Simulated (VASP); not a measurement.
# Al2Au (Fm-3m) in VASP: further runs, part 2 of 2

VASP 6.6.1. The steps go on from the part before.

**3. Single point, PBEsol**

INCAR

```
SYSTEM = Al2Au
  PREC = Accurate
  ENCUT = 500
  EDIFF = 1E-6
  ISMEAR = -1
  SIGMA = 0.15
  LREAL = .FALSE.
  LASPH = .TRUE.
  NELM = 120
  ALGO = Normal
  ISIF = 2
  LWAVE = .FALSE.
  LCHARG = .TRUE.
  GGA = PS
  LELF = .TRUE.
  LVHAR = .TRUE.
  NBANDS = 16
  GGA_COMPAT = .FALSE.
```

KPOINTS

```
Automatic mesh
0
G
  12 12 12
  0 0 0
```

POSCAR

```
Al2Au
1.0
    0.0000000000      3.0018139308      3.0018139308
    3.0018139308      0.0000000000      3.0018139308
    3.0018139308      3.0018139308      0.0000000000
Al Au
2 1
Direct
    0.2500000000      0.2500000000      0.2500000000
    0.7500000000      0.7500000000      0.7500000000
    0.0000000000      0.0000000000      0.0000000000
```

Potentials or basis: VASP PAW PBE potentials, release 64 (Al, Au).

Started as:

```sh
> cat potpaw_PBE.64/Al/POTCAR potpaw_PBE.64/Au/POTCAR > POTCAR
> mpirun -np 1 vasp_std > vasp.out
```

OUTCAR:

```text
SYSTEM = Al2Au
   PREC = Accurate
   ENCUT = 500
   EDIFF = 1E-6
   ISMEAR = -1
   LREAL = .FALSE.
   LASPH = .TRUE.
   NELM = 120
   ISIF = 2
   GGA = PS

 ion  position               nearest neighbor table
   1  0.250  0.250  0.250-   3 2.60   3 2.60   3 2.60   3 2.60   2 3.00   2 3.00   2 3.00   2 3.00
                             2 3.00   2 3.00
   2  0.750  0.750  0.750-   3 2.60   3 2.60   3 2.60   3 2.60   1 3.00   1 3.00   1 3.00   1 3.00
                             1 3.00   1 3.00
   3  0.000  0.000  0.000-   2 2.60   2 2.60   2 2.60   1 2.60   2 2.60   1 2.60   1 2.60   1 2.60

  LATTYP: Found a face centered cubic cell.
 ALAT       =     6.0036278616

  Lattice vectors:

 A1 = (   0.0000000000,   3.0018139308,   3.0018139308)
 A2 = (   3.0018139308,   0.0000000000,   3.0018139308)
 A3 = (   3.0018139308,   3.0018139308,   0.0000000000)

Analysis of symmetry for initial positions (statically):
=====================================================================
 Subroutine PRICEL returns:
 Original cell was already a primitive cell.

 Routine SETGRP: Setting up the symmetry group for a
 face centered cubic supercell.

 Subroutine GETGRP returns: Found 48 space group operations
 (whereof 48 operations were pure point group operations)
 out of a pool of 48 trial point group operations.

The static configuration has the point symmetry O_h .

Analysis of symmetry for dynamics (positions and initial velocities):
=====================================================================
 Subroutine PRICEL returns:
 Original cell was already a primitive cell.

 Routine SETGRP: Setting up the symmetry group for a
 face centered cubic supercell.

 Subroutine GETGRP returns: Found 48 space group operations
 (whereof 48 operations were pure point group operations)
 out of a pool of 48 trial point group operations.

The dynamic configuration has the point symmetry O_h .

 Subroutine INISYM returns: Found 48 space group operations
 (whereof 48 operations are pure point group operations),
 and found     1 'primitive' translations

[... 117 lines left out ...]
  volume/ion in A,a.u.               =      18.03       121.69
  Fermi-wavevector in a.u.,A,eV,Ry     =   1.113006  2.103276 16.854647  1.238782
  Thomas-Fermi vector in A             =   2.249586
   LORBIT       =      0    0 simple, 1 ext, 2 COOP (PROOUT), +10 PAW based schemes
   GGA     = PS    functional components
   LHFCALC =     F    Hartree Fock is set to
   AEXX    =    0.0000 exact exchange contribution
   IVDW    =     0    specifies the selected vdW correction
   LEPSILON=     F    determine dielectric tensor
   LRPA    =     F    only Hartree local field effects (RPA)
 non-spin polarized calculation
  energy-cutoff  :      500.00
  volume of cell :       54.10
 maximum number of plane-waves:      1391
   NGX = 15   NGY = 15   NGZ = 15

 number of electron      17.0000001 magnetization

 Free energy of the ion-electron system (eV)
  ---------------------------------------------------
  ext. energy  EPLUGINS =         0.00000000
  ---------------------------------------------------
  free energy    TOTEN  =       -13.50939728 eV

  energy without entropy =      -13.44377253  energy(sigma->0) =      -13.47658490

 E-fermi :   7.6955     XC(G=0): -10.6314

 val. band max:        7.6560058383   @ k =   0.2500   0.1667   0.0833
 cond. band min:       7.6970983128   @ k =  -0.2500   0.0833   0.0000
 fundamental gap:      0.0410924744
 Fermi energy:         7.6955001044

 k-point     1 :       0.0000    0.0000    0.0000
  band No.  band energies     occupation
      1      -2.8816      2.00000
      2       1.0731      2.00000
      3       1.0731      2.00000
      4       1.0731      2.00000
      5       2.0319      2.00000
      6       2.0319      2.00000
[... 433 lines left out ...]
      3       1.4321      2.00000
      4       1.4518      2.00000
      5       2.0773      2.00000
      6       2.0929      2.00000
[... 8 lines left out ...]
     15      15.8872      0.00000
     16      16.4037      0.00000

 [... further k-points ...]

------------------------ aborting loop because EDIFF is reached ----------------------------------------

  FORCE on cell =-STRESS in cart. coord.  units (eV):
  Direction    XX          YY          ZZ          XY          YZ          ZX
  --------------------------------------------------------------------------------------
  -------------------------------------------------------------------------------------
  Total       -0.0579004     -0.0579004     -0.0579004     -0.0000000      0.0000000      0.0000000
  in kB       -1.7147893     -1.7147893     -1.7147893     -0.0000000      0.0000000      0.0000000
  external PRESSURE =      -1.7147893 kB  Pullay stress =       0.0000000 kB

 VOLUME and BASIS-vectors are now :
 -----------------------------------------------------------------------------
  energy-cutoff  :      500.00
  volume of cell :       54.10
      direct lattice vectors                 reciprocal lattice vectors
     0.000000000  3.001813931  3.001813931    -0.166565954  0.166565954  0.166565954
     3.001813931  0.000000000  3.001813931     0.166565954 -0.166565954  0.166565954
     3.001813931  3.001813931  0.000000000     0.166565954  0.166565954 -0.166565954

 POSITION                                       TOTAL-FORCE (eV/Angst)
 -----------------------------------------------------------------------------------
      1.50091      1.50091      1.50091         0.000000     -0.000000      0.000000
      4.50272      4.50272      4.50272        -0.000000      0.000000     -0.000000
      0.00000      0.00000      0.00000         0.000000     -0.000000      0.000000
 -----------------------------------------------------------------------------------
    total drift:                                0.000000     -0.000000      0.000000

  FREE ENERGIE OF THE ION-ELECTRON SYSTEM (eV)
  ---------------------------------------------------
  free  energy   TOTEN  =       -13.5093972814 eV

  energy  without entropy=      -13.4437725267  energy(sigma->0) =      -13.47658490
```

OSZICAR:

```text
N       E                     dE             d eps       ncg     rms          rms(c)
DAV:   1     0.545493908946E+02    0.54549E+02   -0.67702E+03  2344   0.853E+02
DAV:   2    -0.134262135426E+02   -0.67976E+02   -0.61804E+02  2944   0.168E+02
DAV:   3    -0.148861972722E+02   -0.14600E+01   -0.14546E+01  2952   0.238E+01
DAV:   4    -0.148973135645E+02   -0.11116E-01   -0.11116E-01  2728   0.242E+00
DAV:   5    -0.148975117280E+02   -0.19816E-03   -0.19816E-03  3048   0.333E-01    0.931E+00
DAV:   6    -0.136369368862E+02    0.12606E+01   -0.48979E+00  2616   0.221E+01    0.391E+00
DAV:   7    -0.135460884875E+02    0.90848E-01   -0.23120E-01  2424   0.481E+00    0.179E+00
DAV:   8    -0.135108985611E+02    0.35190E-01   -0.23924E-02  2752   0.936E-01    0.417E-01
DAV:   9    -0.135093475857E+02    0.15510E-02   -0.27425E-03  2784   0.509E-01    0.195E-01
DAV:  10    -0.135094027762E+02   -0.55190E-04   -0.13110E-04  2688   0.772E-02    0.347E-02
DAV:  11    -0.135093972820E+02    0.54942E-05   -0.64850E-06  2928   0.203E-02    0.126E-02
DAV:  12    -0.135093972814E+02    0.58753E-09   -0.86704E-07  1968   0.669E-03
   1 F= -.13509397E+02 E0= -.13476585E+02  d E =-.656248E-01
```

It took 32 s on 1 thread of Intel Xeon 8481C, shared host; peak memory 0.21 GiB.

Results:

```yaml
Free_energy: -13.5094 eV
Pressure: -0.2 GPa
Band_gap_on_the_k_mesh: zero (an odd number of electrons rules out a gap without spin polarisation)
```

Levels at points of the mesh, in eV from the Fermi level:
| k point | band 5 | band 6 | band 7 | band 8 | band 9 | band 10 | band 11 | band 12 | band 13 | band 14 |
| --- | --- | --- | --- | --- | --- | --- | --- | --- | --- | --- |
| (0.00, 0.00, 0.00) | -5.66 | -5.66 | 2.23 | 2.90 | 2.90 | 2.90 | 3.89 | 3.89 | 3.89 | 5.70 |
| (0.50, 0.00, 0.00) | -5.55 | -5.55 | -5.49 | 0.33 | 0.33 | 3.22 | 3.56 | 3.79 | 3.79 | 8.79 |
| (0.50, 0.50, 0.00) | -5.82 | -5.36 | -5.06 | -2.14 | -2.14 | 1.25 | 2.01 | 7.63 | 9.78 | 9.78 |

Caveat: the PAW data sets were made with another functional, which shifts forces and pressure a little; spin-orbit coupling is left out, which moves the levels of the heavy elements.

The gap in the log of VASP goes by the Fermi energy; the results here count the filled bands.